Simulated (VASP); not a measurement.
# SrTl (Pm-3m) in VASP: relaxation of cell and atoms with LDA

Aim: the relaxation of cell and atoms of SrTl with LDA.

Everything below comes from runs of VASP 6.6.1. Logs are shortened: lines on timing, memory, paths and dates and some standing lists are left out, and cuts for length are marked.

### 1 The cell of the first run

It takes space group Pm-3m (No. 221, cubic). The conventional cell has a = 4.032 Å, b = 4.032 Å, c = 4.032 Å, α = 90.00°, β = 90.00°, γ = 90.00°. Within 4.6 Å of Sr (site symmetry m-3m) lie 8 Tl at 3.49 Å and 6 Sr at 4.03 Å. Tl (site symmetry m-3m) has 8 Sr at 3.49 Å and 6 Tl at 4.03 Å within 4.6 Å.

### 2 Relaxation of cell and atoms, LDA

INCAR reads:

```
SYSTEM = SrTl
PREC     = Accurate       ! precision mode
ENCUT    = 600            ! plane-wave cutoff, eV
EDIFF    = 1E-7           ! SCF threshold, eV
ISMEAR   = -1             ! smearing method
SIGMA    = 0.05           ! smearing width, eV
LREAL    = .False.        ! projectors in reciprocal space
LASPH    = .True.         ! aspherical terms in the spheres
NELM     = 100            ! most SCF steps
ALGO     = Normal         ! electronic algorithm
ISIF     = 3              ! what is computed and relaxed
LWAVE    = .False.        ! write WAVECAR
LCHARG   = .False.        ! write CHGCAR
IBRION   = 2              ! ionic algorithm
NSW      = 50             ! ionic steps
EDIFFG   = -0.03          ! ionic threshold
```

KPOINTS reads:

```
regular mesh
0
Gamma
  12 12 12
  0 0 0
```

POSCAR reads:

```
SrTl
1.0
    4.0320000000      0.0000000000      0.0000000000
    0.0000000000      4.0320000000      0.0000000000
    0.0000000000      0.0000000000      4.0320000000
Sr Tl
1 1
Direct
    0.0000000000      0.0000000000      0.0000000000
    0.5000000000      0.5000000000      0.5000000000
```

Potentials or basis: VASP PAW LDA potentials, release 64 (Sr_sv, Tl_d).

Command:

```sh
$ cat potpaw_LDA.64/Sr_sv/POTCAR potpaw_LDA.64/Tl_d/POTCAR > POTCAR
$ mpirun -np 1 vasp_std > vasp.out
```

OUTCAR:

```text
SYSTEM = SrTl
   PREC = Accurate
   ENCUT = 600
   EDIFF = 1E-7
   ISMEAR = -1
   LREAL = .False.
   LASPH = .True.
   NELM = 100
   ISIF = 3
   IBRION = 2
   NSW = 50
   EDIFFG = -0.03

 ion  position               nearest neighbor table
   1  0.000  0.000  0.000-   2 3.49   2 3.49   2 3.49   2 3.49   2 3.49   2 3.49   2 3.49   2 3.49

   2  0.500  0.500  0.500-   1 3.49   1 3.49   1 3.49   1 3.49   1 3.49   1 3.49   1 3.49   1 3.49

  LATTYP: Found a simple cubic cell.
 ALAT       =     4.0320000000

  Lattice vectors:

 A1 = (   4.0320000000,   0.0000000000,   0.0000000000)
 A2 = (   0.0000000000,   4.0320000000,   0.0000000000)
 A3 = (   0.0000000000,   0.0000000000,   4.0320000000)

Analysis of symmetry for initial positions (statically):
=====================================================================
 Subroutine PRICEL returns:
 Original cell was already a primitive cell.

 Routine SETGRP: Setting up the symmetry group for a
 simple cubic supercell.

 Subroutine GETGRP returns: Found 48 space group operations
 (whereof 48 operations were pure point group operations)
 out of a pool of 48 trial point group operations.

The static configuration has the point symmetry O_h .

Analysis of symmetry for dynamics (positions and initial velocities):
=====================================================================
 Subroutine PRICEL returns:
 Original cell was already a primitive cell.

 Routine SETGRP: Setting up the symmetry group for a
 simple cubic supercell.

 Subroutine GETGRP returns: Found 48 space group operations
 (whereof 48 operations were pure point group operations)
 out of a pool of 48 trial point group operations.

The dynamic configuration has the point symmetry O_h .

 Subroutine INISYM returns: Found 48 space group operations
 (whereof 48 operations are pure point group operations),
 and found     1 'primitive' translations

----------------------------------------------------------------------------------------

                                     Primitive cell

  volume of cell :      65.5483

  direct lattice vectors                    reciprocal lattice vectors
     4.032000000  0.000000000  0.000000000     0.248015873  0.000000000  0.000000000
     0.000000000  4.032000000  0.000000000     0.000000000  0.248015873  0.000000000
     0.000000000  0.000000000  4.032000000     0.000000000  0.000000000  0.248015873

  length of vectors
     4.032000000  4.032000000  4.032000000     0.248015873  0.248015873  0.248015873
[... 103 lines left out ...]
  Fermi-wavevector in a.u.,A,eV,Ry     =   1.154685  2.182039 18.140618  1.333298
  Thomas-Fermi vector in A             =   2.291320
   LORBIT       =      0    0 simple, 1 ext, 2 COOP (PROOUT), +10 PAW based schemes
   GGA     = CA    functional components
   LHFCALC =     F    Hartree Fock is set to
   AEXX    =    0.0000 exact exchange contribution
   IVDW    =     0    specifies the selected vdW correction
   LEPSILON=     F    determine dielectric tensor
   LRPA    =     F    only Hartree local field effects (RPA)
 conjugate gradient relaxation of ions
 non-spin polarized calculation
  energy-cutoff  :      600.00
  volume of cell :       65.55
 maximum number of plane-waves:      2272
   NGX = 17   NGY = 17   NGZ = 17

--------------------------------------- Ionic step        1  -------------------------------------------

 number of electron      23.0000003 magnetization

 Free energy of the ion-electron system (eV)
  ---------------------------------------------------
  ext. energy  EPLUGINS =         0.00000000
  ---------------------------------------------------
  free energy    TOTEN  =        -5.86432373 eV

  energy without entropy =       -5.85150649  energy(sigma->0) =       -5.85791511

------------------------ aborting loop because EDIFF is reached ----------------------------------------

  FORCE on cell =-STRESS in cart. coord.  units (eV):
  Direction    XX          YY          ZZ          XY          YZ          ZX
  --------------------------------------------------------------------------------------
  -------------------------------------------------------------------------------------
  Total       -0.7268947     -0.7268947     -0.7268947      0.0000000      0.0000000     -0.0000000
  in kB      -17.7672631    -17.7672631    -17.7672631      0.0000000      0.0000000     -0.0000000
  external PRESSURE =     -17.7672631 kB  Pullay stress =       0.0000000 kB
[... 59 lines left out ...]
--------------------------------------- Ionic step        3  -------------------------------------------

 number of electron      23.0000000 magnetization

 Free energy of the ion-electron system (eV)
  ---------------------------------------------------
  ext. energy  EPLUGINS =         0.00000000
  ---------------------------------------------------
  free energy    TOTEN  =        -5.88606222 eV

  energy without entropy =       -5.87440314  energy(sigma->0) =       -5.88023268

 E-fermi :   4.6516     XC(G=0):  -9.8433

 val. band max:        4.6388790330   @ k =   0.4167   0.2500   0.1667
 cond. band min:       4.6535203119   @ k =   0.5000   0.2500   0.1667
 fundamental gap:      0.0146412789
 Fermi energy:         4.6516428667

 k-point     1 :       0.0000    0.0000    0.0000
  band No.  band energies     occupation
      1     -30.8546      2.00000
      2     -12.9071      2.00000
      3     -12.9071      2.00000
      4     -12.9071      2.00000
      5      -6.8750      2.00000
      6      -6.8750      2.00000
      7      -6.7285      2.00000
      8      -6.7285      2.00000
      9      -6.7285      2.00000
     10      -3.4820      2.00000
     11       5.8342      0.00000
     12       5.8342      0.00000
     13       7.6829      0.00000
     14       7.6829      0.00000
[... 401 lines left out ...]
      2     -13.1347      2.00000
      3     -13.0780      2.00000
      4     -12.8675      2.00000
      5      -6.8382      2.00000
      6      -6.7937      2.00000
      7      -6.7815      2.00000
      8      -6.7687      2.00000
      9      -6.6249      2.00000
     10      -1.6232      2.00000
     11       3.1033      2.00000
     12       4.2611      1.99919
     13       6.4432      0.00000
     14       7.4117      0.00000
     15       8.6740      0.00000

 [... further k-points ...]

------------------------ aborting loop because EDIFF is reached ----------------------------------------

  FORCE on cell =-STRESS in cart. coord.  units (eV):
  Direction    XX          YY          ZZ          XY          YZ          ZX
  --------------------------------------------------------------------------------------
  -------------------------------------------------------------------------------------
  Total       -0.0032634     -0.0032634     -0.0032634      0.0000000      0.0000000     -0.0000000
  in kB       -0.0845400     -0.0845400     -0.0845400      0.0000000      0.0000000     -0.0000000
  external PRESSURE =      -0.0845400 kB  Pullay stress =       0.0000000 kB
[... 17 lines left out ...]
  FREE ENERGIE OF THE ION-ELECTRON SYSTEM (eV)
  ---------------------------------------------------
  free  energy   TOTEN  =        -5.8860622202 eV

  energy  without entropy=       -5.8744031391  energy(sigma->0) =       -5.88023268

 reached required accuracy - stopping structural energy minimisation
```

CONTCAR:

```text
SrTl
   1.00000000000000
     3.9546384852565715    0.0000000000000000   -0.0000000000000000
     0.0000000000000000    3.9546384852565715    0.0000000000000000
     0.0000000000000000    0.0000000000000000    3.9546384852565715
  Sr              Tl
     1     1
Direct
     0.0000000000000000    0.0000000000000000    0.0000000000000000
     0.5000000000000000    0.5000000000000000    0.5000000000000000

  0.00000000E+00  0.00000000E+00  0.00000000E+00
  0.00000000E+00  0.00000000E+00  0.00000000E+00
```

It took 78 s on 1 thread of AMD EPYC 9R45 (Zen 5), shared host; peak memory 0.22 GiB.

Results:

```yaml
Free_energy: -5.8861 eV
Relaxed_volume: 30.92 Å³/atom
Relaxed_cell: a = 3.955 Å, b = 3.955 Å, c = 3.955 Å, α = 90.00°, β = 90.00°, γ = 90.00°
Space_group_after_relaxing_to_0.1_Å: Pm-3m (No. 221)
Energy_gained_by_relaxing: 10.9 meV/atom
Ionic_steps: 3
Pressure_after_relaxing: 0.0 GPa
Band_gap_on_the_k_mesh: zero (an odd number of electrons rules out a gap without spin polarisation)
```

Step by step:
```tsv
step	energy change (eV)	largest force (eV/Å)	pressure (GPa)	volume (Å³)
1	0.0000	0.0000	-1.78	65.55
2	-0.0216	0.0000	-0.18	62.16
3	-0.0217	0.0000	-0.01	61.85
```

Final structure:
```
Sr Tl
1.0
     3.95464    0.00000    0.00000
     0.00000    3.95464    0.00000
     0.00000    0.00000    3.95464
Sr Tl
1 1
Cartesian
  0.0000 0.0000 0.0000
  1.9773 1.9773 1.9773
```

Caveat: spin-orbit coupling is left out, which moves the levels of the heavy elements.
